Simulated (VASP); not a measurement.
# CsHS (P1) in VASP: further runs

Runs on CsHS. Level: PBEsol. Tasks: single point.

Program: VASP 6.6.1. These are calculated values, not measurements. Logs are shortened: lines on timing, memory, paths and dates and some standing lists are left out, and cuts for length are marked.

## Step 1: The cell of the first run

The typed cell holds 24 atoms: a = 8.476 Å, b = 8.476 Å, c = 9.346 Å, α = 90.00°, β = 90.00°, γ = 90.00°.

## Step 2: Single point, PBEsol

The input, INCAR:

```
ALGO     = Normal         # electronic algorithm
EDIFF    = 1E-6           # SCF threshold, eV
ENCUT    = 520            # plane-wave cutoff, eV
GGA      = PS             # functional
ISIF     = 2              # what is computed and relaxed
ISMEAR   = -1             # smearing method
LASPH    = True           # aspherical terms in the spheres
LCHARG   = True           # write CHGCAR
LELF     = True           # ELF
LREAL    = Auto         
LVHAR    = True         
LWAVE    = False          # write WAVECAR
NBANDS   = 82             # bands
NELM     = 100            # most SCF steps
PREC     = Accurate       # precision mode
SIGMA    = 0.05           # smearing width, eV
```

The input, KPOINTS:

```
k-points
0
Gamma
  1 1 1
```

The input, POSCAR:

```
CsHS
1.0
    8.4761210000      0.0000000000      0.0000000000
    0.0000000000      8.4761210000      0.0000000000
    0.0000000000      0.0000000000      9.3461460000
Cs H S
8 8 8
Direct
    0.5033434516      0.0019112516      0.2472890965
   -0.0043180129     -0.0017696774      0.2618298494
    0.0021826022     -0.0098748000      0.7022680793
   -0.0259316732      0.4826736192      0.2648364363
    0.0115854882      0.4961349655      0.7753035315
    0.4932562902      0.5228806904      0.7929685669
    0.5099974387      0.4921354945      0.2300841438
    0.4799955074     -0.0140040474      0.7499240864
    0.2450885258      0.1594243405     -0.0156107127
    0.4253478684      0.7121889836      0.4591518258
    0.1463169296      0.7385807730     -0.0135884888
    0.3158048357      0.4793348278      0.5116654501
    0.7707653064      0.5981273745      0.4840925875
    0.8364085411      0.2604611237     -0.0252510500
    0.6742824931      0.2677521947      0.5555979973
    0.7327998267      0.8656554101     -0.0190131847
    0.7096760417      0.1767199878     -0.0759564424
    0.1899217814      0.3077587024      0.0245769754
    0.3092098378      0.3089502852      0.5313848082
    0.8270056551      0.2973412012      0.5381041554
    0.2629504699      0.7291542912      0.4423320586
    0.7393948246      0.7529151601      0.4597296041
    0.8052504206      0.7196924159      0.0293489958
    0.2758573173      0.8288933110     -0.0491432511
```

Potentials or basis: VASP PAW PBE potentials, release 64 (Cs_sv, H, S).

Launch:

```
$ cat potpaw_PBE.64/Cs_sv/POTCAR potpaw_PBE.64/H/POTCAR potpaw_PBE.64/S/POTCAR > POTCAR
$ mpirun -np 1 vasp_gam > vasp.out
```

OUTCAR:

```text
EDIFF = 1E-6
   ENCUT = 520
   GGA = PS
   ISIF = 2
   ISMEAR = -1
   LASPH = True
   LREAL = Auto
   NELM = 100
   PREC = Accurate

 ion  position               nearest neighbor table
   1  0.503  0.002  0.247-
   2  0.996  0.998  0.262-
   3  0.002  0.990  0.702-
   4  0.974  0.483  0.265-
   5  0.012  0.496  0.775-
   6  0.493  0.523  0.793-
   7  0.510  0.492  0.230-
   8  0.480  0.986  0.750-  24 2.88
   9  0.245  0.159  0.984-  18 1.39
  10  0.425  0.712  0.459-  21 1.39
  11  0.146  0.739  0.986-  24 1.38
  12  0.316  0.479  0.512-  19 1.46
  13  0.771  0.598  0.484-  22 1.36
[... 8 lines left out ...]
  22  0.739  0.753  0.460-  13 1.36
  23  0.805  0.720  0.029-  16 1.45
  24  0.276  0.829  0.951-  11 1.38   8 2.88

  LATTYP: Found a simple tetragonal cell.
 ALAT       =     8.4761210000
 C/A-ratio  =     1.1026442402

  Lattice vectors:

 A1 = (   8.4761210000,   0.0000000000,   0.0000000000)
 A2 = (   0.0000000000,   8.4761210000,   0.0000000000)
 A3 = (   0.0000000000,   0.0000000000,   9.3461460000)

Analysis of symmetry for initial positions (statically):
=====================================================================
 Subroutine PRICEL returns:
 Original cell was already a primitive cell.

 Routine SETGRP: Setting up the symmetry group for a
 simple tetragonal supercell.

 Subroutine GETGRP returns: Found  1 space group operations
 (whereof  1 operations were pure point group operations)
 out of a pool of 16 trial point group operations.

The static configuration has the point symmetry C_1 .

Analysis of symmetry for dynamics (positions and initial velocities):
=====================================================================
 Subroutine PRICEL returns:
 Original cell was already a primitive cell.

 Routine SETGRP: Setting up the symmetry group for a
 simple tetragonal supercell.

 Subroutine GETGRP returns: Found  1 space group operations
 (whereof  1 operations were pure point group operations)
 out of a pool of 16 trial point group operations.

The dynamic configuration has the point symmetry C_1 .

 Subroutine INISYM returns: Found  1 space group operations
 (whereof  1 operations are pure point group operations),
 and found     1 'primitive' translations

----------------------------------------------------------------------------------------

                                     Primitive cell

  volume of cell :     671.4704

  direct lattice vectors                    reciprocal lattice vectors
     8.476121000  0.000000000  0.000000000     0.117978495  0.000000000  0.000000000
     0.000000000  8.476121000  0.000000000     0.000000000  0.117978495  0.000000000
     0.000000000  0.000000000  9.346146000     0.000000000  0.000000000  0.106995975

  length of vectors
     8.476121000  8.476121000  9.346146000     0.117978495  0.117978495  0.106995975

  position of ions in fractional coordinates (direct lattice)
     0.503343452  0.001911252  0.247289096
     0.995681987  0.998230323  0.261829849
     0.002182602  0.990125200  0.702268079
     0.974068327  0.482673619  0.264836436
     0.011585488  0.496134965  0.775303532
     0.493256290  0.522880690  0.792968567
[... 16 lines left out ...]
     0.805250421  0.719692416  0.029348996
     0.275857317  0.828893311  0.950856749

  ion indices of the primitive-cell ions
   primitive index   ion index
                 1           1
                 2           2
                 3           3
                 4           4
                 5           5
                 6           6
[... 16 lines left out ...]
                23          23
                24          24

----------------------------------------------------------------------------------------

 KPOINTS: k-points

Automatic generation of k-mesh.
 Grid dimensions read from file:
 generate k-points for:    1    1    1

 Generating k-lattice:

  Cartesian coordinates                     Fractional coordinates (reciprocal lattice)
     0.117978495  0.000000000  0.000000000     1.000000000  0.000000000  0.000000000
     0.000000000  0.117978495  0.000000000     0.000000000  1.000000000  0.000000000
     0.000000000  0.000000000  0.106995975     0.000000000  0.000000000  1.000000000

  Length of vectors
     0.117978495  0.117978495  0.106995975

  Shift w.r.t. Gamma in fractional coordinates (k-lattice)
     0.000000000  0.000000000  0.000000000

 Subroutine IBZKPT returns following result:
 ===========================================

 Found      1 irreducible k-points:

 Following reciprocal coordinates:
            Coordinates               Weight
  0.000000  0.000000  0.000000      1.000000
   k-points           NKPTS =      1   k-points in BZ     NKDIM =      1   number of bands    NBANDS=     82
   number of dos      NEDOS =    301   number of ions     NIONS =     24
   total plane-waves  NPLWV = 286720
   dimension x,y,z NGX =    64 NGY =   64 NGZ =   70
   dimension x,y,z NGXF=   128 NGYF=  128 NGZF=  140
   ions per type =               8   8   8
   NGX,Y,Z   is equivalent  to a cutoff of  12.55, 12.55, 12.45 a.u.
   NGXF,Y,Z  is equivalent  to a cutoff of  25.11, 25.11, 24.90 a.u.
 SYSTEM =  unknown system
   PREC   = accura    normal or accurate (medium, high low for compatibility)
   ISTART =      0    job   : 0-new  1-cont  2-samecut
   ICHARG =      2    charge: 1-file 2-atom 10-const
   ISPIN  =      1    spin polarized calculation?
   LNONCOLLINEAR =      F non collinear calculations
   LSORBIT =      F    spin-orbit coupling
   LASPH  =      T    aspherical Exc in radial PAW
   ENCUT  =  520.0 eV  38.22 Ry    6.18 a.u.  15.76 15.76 17.38*2*pi/ulx,y,z
   NELM   =    100;   NELMIN=  2; NELMDL= -5     # of ELM steps
   EDIFF  = 0.1E-05   stopping-criterion for ELM
   LREAL  =      T    real-space projection
   EDIFFG = 0.1E-04   stopping-criterion for IOM
   NSW    =      0    number of steps for IOM
   IBRION =     -1    ionic relax: 0-MD 1-quasi-New 2-CG
   NFREE  =      0    steps in history (QN), initial steepest desc. (CG)
   ISIF   =      2    stress and relaxation
   ISYM   =      2    0-nonsym 1-usesym 2-fastsym
   POTIM  = 0.5000    time-step for ionic-motion
   TEBEG  =    0.0;   TEEND  =   0.0 temperature during run
   PSTRESS=    0.0 pullay stress
   NELECT =     128.0000    total number of electrons
   NUPDOWN=      -1.0000    fix difference up-down
   EMIN   =  10.00;   EMAX   =-10.00  energy-range for DOS
   EFERMI =   0.00;   METHOD = LEGACY
   ISMEAR =    -1;   SIGMA  =   0.05  broadening in eV -4-tet -1-fermi 0-gaus
   EFERMI_NEDOS =   21; number of points for ismear=-14 and -15
   IALGO  =     38    algorithm
   IMIX   =      4    mixing-type and parameters
     AMIX     =   0.40;   BMIX     =  1.00
     AMIX_MAG =   1.60;   BMIX_MAG =  1.00
  volume/ion in A,a.u.               =      27.98       188.80
  Fermi-wavevector in a.u.,A,eV,Ry     =   0.942184  1.780470 12.078045  0.887711
  Thomas-Fermi vector in A             =   2.069769
   LORBIT       =      0    0 simple, 1 ext, 2 COOP (PROOUT), +10 PAW based schemes
   GGA     = PS    functional components
   LHFCALC =     F    Hartree Fock is set to
   AEXX    =    0.0000 exact exchange contribution
   IVDW    =     0    specifies the selected vdW correction
   LEPSILON=     F    determine dielectric tensor
   LRPA    =     F    only Hartree local field effects (RPA)
 non-spin polarized calculation
  energy-cutoff  :      520.00
  volume of cell :      671.47
 maximum number of plane-waves:      9062
 NGX is ok and might be reduce to    64
   NGX = 31   NGY = 31   NGZ = 35

 number of electron     128.0000003 magnetization

 Free energy of the ion-electron system (eV)
  ---------------------------------------------------
  ext. energy  EPLUGINS =         0.00000000
  ---------------------------------------------------
  free energy    TOTEN  =       -85.46972272 eV

  energy without entropy =      -85.46972272  energy(sigma->0) =      -85.46972272

 E-fermi :   1.7295     XC(G=0):  -7.9404

 val. band max:        0.4970143980   @ k =   0.0000   0.0000   0.0000
 cond. band min:       3.3620881280   @ k =   0.0000   0.0000   0.0000
 fundamental gap:      2.8650737300
 Fermi energy:         1.7295118755

 k-point     1 :       0.0000    0.0000    0.0000
  band No.  band energies     occupation
      1     -20.6617      2.00000
      2     -20.5409      2.00000
      3     -20.4459      2.00000
      4     -20.4076      2.00000
      5     -20.2868      2.00000
      6     -20.2345      2.00000
[... 68 lines left out ...]
     75       4.9780      0.00000
     76       5.0302      0.00000
 [bands above 76 left out]

------------------------ aborting loop because EDIFF is reached ----------------------------------------

  FORCE on cell =-STRESS in cart. coord.  units (eV):
  Direction    XX          YY          ZZ          XY          YZ          ZX
  --------------------------------------------------------------------------------------
  -------------------------------------------------------------------------------------
  Total        1.9787007     -3.1442708      0.5581423      2.1364663     -0.4751973     -1.0622259
  in kB        4.7213243     -7.5024597      1.3317683      5.0977646     -1.1338554     -2.5345486
  external PRESSURE =      -0.4831224 kB  Pullay stress =       0.0000000 kB

 VOLUME and BASIS-vectors are now :
 -----------------------------------------------------------------------------
  energy-cutoff  :      520.00
  volume of cell :      671.47
      direct lattice vectors                 reciprocal lattice vectors
     8.476121000  0.000000000  0.000000000     0.117978495  0.000000000  0.000000000
     0.000000000  8.476121000  0.000000000     0.000000000  0.117978495  0.000000000
     0.000000000  0.000000000  9.346146000     0.000000000  0.000000000  0.106995975

 POSITION                                       TOTAL-FORCE (eV/Angst)
 -----------------------------------------------------------------------------------
      4.26640      0.01620      2.31120        -0.086368     -0.079232      0.010002
      8.43952      8.46112      2.44710         0.087863     -0.104653     -0.186346
      0.01850      8.39242      6.56350        -0.064756     -0.074472      0.147910
      8.25632      4.09120      2.47520         0.379480      0.266789      0.122058
      0.09820      4.20530      7.24610         0.022730      0.300124     -0.282968
      4.18090      4.43200      7.41120         0.182090     -0.198229     -0.040784
[... 16 lines left out ...]
      6.82540      6.10020      0.27430        -0.775854      1.371496     -0.583059
      2.33820      7.02580      8.88685        -0.910491     -0.651940      0.655793
 -----------------------------------------------------------------------------------
    total drift:                                0.000977      0.005255     -0.001012

  FREE ENERGIE OF THE ION-ELECTRON SYSTEM (eV)
  ---------------------------------------------------
  free  energy   TOTEN  =       -85.4697227234 eV

  energy  without entropy=      -85.4697227233  energy(sigma->0) =      -85.46972272
```

It took 2 min on 1 thread of Intel Xeon Platinum 8259CL at 2.50GHz (Skylake/Cascade Lake), shared host; peak memory 0.6 GiB.

Results:

| Property | Result |
| --- | --- |
| Free energy | -85.4697 eV |
| Pressure | 0.0 GPa |
| Largest force | 1.687 eV/Å |
| Band gap on the k mesh | 2.87 eV |

Forces in eV/Å, atoms in the order of the input:
```
Cs  -0.086 -0.079  0.010
Cs   0.088 -0.105 -0.186
Cs  -0.065 -0.074  0.148
Cs   0.379  0.267  0.122
Cs   0.023  0.300 -0.283
Cs   0.182 -0.198 -0.041
Cs  -0.102 -0.041  0.018
Cs   0.384  0.399 -1.182
H   -0.342  0.664  0.250
H   -0.669  0.269 -0.045
H    0.325  0.424  0.067
H   -0.308 -1.485  0.128
H   -0.077 -0.097  0.164
H   -0.173 -0.293 -0.095
H   -0.559 -0.067  0.093
H    0.870 -1.334  0.556
S    0.375  0.400  0.581
S    0.523 -0.964  0.050
S    0.272  1.048 -0.118
S    0.202 -0.150 -0.517
S    0.698  0.126  0.003
S   -0.255  0.271  0.206
S   -0.776  1.371 -0.583
S   -0.910 -0.652  0.656
```

Stress tensor (GPa, compression positive):
```
 0.47  0.51 -0.25
 0.51 -0.75 -0.11
-0.25 -0.11  0.13
```

Caveat: the k points lie up to 0.74 Å⁻¹ apart; the PAW data sets were made with another functional, which shifts forces and pressure a little; spin-orbit coupling is left out, which moves the levels of the heavy elements. A hybrid or GW would open this gap; PBEsol tends to underestimate it.

## Step 3: Single point, PBEsol

The input, INCAR:

```
SYSTEM = CsHS
ALGO = Normal ; EDIFF = 1E-6
ENCUT = 520 ; GGA = PS
ISIF = 2 ; ISMEAR = -1
LASPH = .TRUE. ; LCHARG = .FALSE.
LREAL = Auto ; LWAVE = .FALSE.
NBANDS = 82 ; NELM = 60
PREC = Accurate ; SIGMA = 0.05
```

The input, KPOINTS:

```
k-points
0
G
  1 1 1
  0 0 0
```

The input, POSCAR:

```
CsHS
1.0
    8.4761210000      0.0000000000      0.0000000000
    0.0000000000      8.4761210000      0.0000000000
    0.0000000000      0.0000000000      9.3461460000
Cs H S
8 8 8
Direct
    0.5040159290      0.0053798194      0.2391253036
   -0.0085534409     -0.0070669119      0.2517829274
    0.0008376473     -0.0258490883      0.6685536477
   -0.0367267055      0.4879590558      0.2921204098
    0.0279962969      0.5055142559      0.7943060166
    0.4958282214      0.5384656496      0.8237406092
    0.5161087247      0.4813168665      0.2345993739
    0.4687167632     -0.0144169721      0.6962228067
    0.2218349644      0.1436506157      0.0222230639
    0.2259406160      0.6500851038      0.4766991656
    0.0841658584      0.8179803002     -0.0620790645
    0.2689673732      0.3560473004      0.5256605236
    0.7061130911      0.6389125403      0.4870456764
    0.8691593714      0.2253035321     -0.0297341813
    0.7564899085      0.2333496655      0.6419758476
    0.7560651860      0.8510260767     -0.0025358046
    0.7311127342      0.1450427619     -0.0485226745
    0.1941336137      0.2877849431      0.0886033666
    0.3981538253      0.2898849603      0.5647140543
    0.8165173668      0.2710555925      0.5174325332
    0.2419502978      0.7587904892      0.3667501021
    0.6887348588      0.7980183388      0.4849164565
    0.8346270658      0.7007214739      0.0395457122
    0.2300816612      0.8702801671     -0.0172156523
```

Potentials or basis: VASP PAW PBE potentials, release 64 (Cs_sv, H, S).

Launch:

```
$ cat potpaw_PBE.64/Cs_sv/POTCAR potpaw_PBE.64/H/POTCAR potpaw_PBE.64/S/POTCAR > POTCAR
$ mpirun -np 1 vasp_gam > vasp.out
```

It took 1.7 min on 1 thread of Intel Xeon Platinum 8259CL at 2.50GHz (Skylake/Cascade Lake), shared host; peak memory 0.6 GiB.

The run converged. Its results:

```yaml
Free_energy: -84.9061 eV
Pressure: 0.9 GPa
Largest_force: 2.365 eV/Å
Band_gap_on_the_k_mesh: 2.81 eV
```

Forces on the atoms (eV/Å):
```
Cs  -0.057  0.196 -0.144
Cs  -0.557  0.298 -0.309
Cs  -0.012  0.026  0.143
Cs   0.330  0.266 -0.145
Cs   0.023 -0.366 -0.046
Cs   0.239 -0.067  0.029
Cs  -0.133  0.052  0.366
Cs   0.129 -0.598  0.764
H   -0.140  0.322  0.173
H    0.269  0.461 -0.372
H    0.278  0.104  0.542
H   -1.794  0.870 -0.574
H   -0.042  0.047  0.076
H   -0.031 -0.228  0.065
H   -0.620 -0.298  1.149
H    1.044 -1.585  0.491
S   -0.053  0.259 -0.207
S    0.228 -0.035 -0.395
S    1.127  0.143 -0.076
S    0.615  0.277 -0.849
S   -0.026 -0.998  0.908
S    0.517 -0.535  0.035
S   -1.496  1.653 -0.787
S    0.163 -0.264 -0.836
```

Stress tensor (GPa, compression positive):
```
 1.68 -0.38 -0.04
-0.38  0.68 -0.72
-0.04 -0.72  0.32
```

Levels at points of the mesh, in eV from the valence-band top:
| k point | band 61 | band 62 | band 63 | band 64 | band 65 | band 66 | band 67 | band 68 |
| --- | --- | --- | --- | --- | --- | --- | --- | --- |
| (0.00, 0.00, 0.00) | -0.18 | -0.05 | -0.02 | 0.00 | 2.81 | 3.59 | 3.84 | 3.97 |

Caveat: the k points lie up to 0.74 Å⁻¹ apart; the PAW data sets were made with another functional, which shifts forces and pressure a little; spin-orbit coupling is left out, which moves the levels of the heavy elements. PBEsol gaps usually lie below the measured ones, often by a third to a half.

(Part 1 of 2 ends here.)
